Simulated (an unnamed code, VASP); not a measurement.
Given: the input of a run of the unnamed code on TiO2.

input.yaml

```yaml
crystal:
  lattice:
    - [4.5998373239, 0.0, 0.0]
    - [0.0, 4.5998373239, 0.0]
    - [0.0, 0.0, 2.95921356]
  atoms:
    - { symbol: Ti, position: [-0.007152, 0.007574, 0.497422] }
    - { symbol: Ti, position: [0.491873, 0.510615, -0.003465] }
    - { symbol: O, position: [0.306536, 0.303542, 0.496389] }
    - { symbol: O, position: [0.189269, 0.80785, 0.004857] }
    - { symbol: O, position: [0.795515, 0.194159, 0.00703] }
    - { symbol: O, position: [0.699096, 0.705666, 0.509897] }
hamiltonian:
  xc: pbe
  pseudopotentials: { kind: paw }
kpoints:
  mp_grid: { grid: [6, 6, 9] }
scf:
  occupations: { method: fermi_dirac, width: 0.05 }
output:
  forces: true
  stress: true
  eigenvalues: true
```

Potentials or basis: unnamed-code PAW.

Launch:

```console
$ dft run input.yaml --threads 2 --pin off --max-ram 5120MiB --backend cpu --events-out ev --progress --plain --runs-dir out
```

Task: Set up the same calculation for VASP 6.6.1. Potentials there: VASP PAW PBE potentials, release 64 (Ti_sv, O).

Result: As run (the cutoff follows the program's own potentials):

File INCAR:

```
SYSTEM = TiO2
  ALGO = Normal
  EDIFF = 1E-6
  ENCUT = 520
  GGA = PE
  ISIF = 2
  ISMEAR = -1
  LASPH = .True.
  LCHARG = .True.
  LELF = .True.
  LREAL = .False.
  LVHAR = .True.
  LWAVE = .False.
  NBANDS = 33
  NELM = 100
  PREC = Accurate
  SIGMA = 0.05
```

The input KPOINTS:

```
k-points
0
Gamma
  6 6 9
  0 0 0
```

The input POSCAR:

```
TiO2
1.0
    4.5998373239      0.0000000000      0.0000000000
    0.0000000000      4.5998373239      0.0000000000
    0.0000000000      0.0000000000      2.9592135600
Ti O
2 4
Direct
   -0.0071520000      0.0075740000      0.4974220000
    0.4918730000      0.5106150000     -0.0034650000
    0.3065360000      0.3035420000      0.4963890000
    0.1892690000      0.8078500000      0.0048570000
    0.7955150000      0.1941590000      0.0070300000
    0.6990960000      0.7056660000      0.5098970000
```

Potentials or basis: VASP PAW PBE potentials, release 64 (Ti_sv, O).

Launch:

```console
$ cat potpaw_PBE.64/Ti_sv/POTCAR potpaw_PBE.64/O/POTCAR > POTCAR
$ mpirun -np 1 vasp_std > vasp.out
```

Both were run:

|  | VASP | unnamed code | unnamed code less VASP |
| --- | --- | --- | --- |
| gap on the k mesh at the Fermi level (eV) | 1.77 | 1.80 | +0.026 |
| least direct gap on the mesh (eV) | 1.80 | 1.82 | +0.026 |
| pressure (GPa) | 4.8 | 4.1 | -0.67 |
| traceless stress, the component that is largest in VASP (GPa) | -0.59 | -0.56 | +0.030 |
| rms of the force components (eV/Å) | 0.274 | 0.275 | +0.0015 |

Atom by atom the forces differ by 0.013 eV/Å (rms over components). The functional is the same, so the differences come from potentials, cutoffs and numerics.

Noted on the unnamed code's run: odd divisions of the mesh miss points on the zone boundary, where band edges often lie, so the gap on the mesh can be too wide.

Time and hardware:

- unnamed code: 15 s of wall time on 2 threads of an Arm Neoverse V2, started by `dft run input.yaml --threads 2 --pin off --max-ram 5120MiB --backend cpu --events-out ev --progress --plain --runs-dir out`.

Each run was timed once on a host shared with other jobs, which can slow it. A run may also have computed things that aren't shown. The unnamed code was a development build.
